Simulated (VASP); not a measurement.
# InAs: single point with LDA

Crystal: InAs.

```
In As
1.0
     0.00000    2.95146    2.95146
     2.95146    0.00000    2.95146
     2.95146    2.95146    0.00000
In As
1 1
Direct
  0.25000 0.25000 0.25000
  0.00000 0.00000 0.00000
```

```yaml
Program: VASP 6.6.1
Task: single point
Functional: LDA
Potentials_or_basis: VASP PAW LDA potentials, release 64 (In_d, As)
Cutoff: 500 eV
k_mesh: 12 × 12 × 12
Occupations: gaussian, width 0.1 eV
Spin: no spin polarisation
```

```
Pressure               : 4.5 GPa
Band gap on the k mesh : zero (filled and empty bands touch)
```

Levels at points of the mesh, in eV from the Fermi level:
| k point | band 7 | band 8 | band 9 | band 10 | band 11 | band 12 |
| --- | --- | --- | --- | --- | --- | --- |
| (0.00, 0.00, 0.00) | -0.08 | -0.06 | -0.06 | -0.06 | 3.79 | 3.79 |
| (0.50, 0.00, 0.00) | -6.29 | -1.17 | -1.17 | 0.91 | 4.59 | 4.59 |
| (0.50, 0.50, 0.00) | -6.30 | -2.66 | -2.66 | 1.24 | 1.90 | 9.43 |

Run time: 61 s on 1 thread of Intel Xeon 8481C (shared host), peak memory 0.19 GiB.

Caveat: the cell stands under pressure; semilocal functionals underestimate gaps, and a narrow one can read as zero; spin-orbit coupling is left out, which moves the levels of the heavy elements.
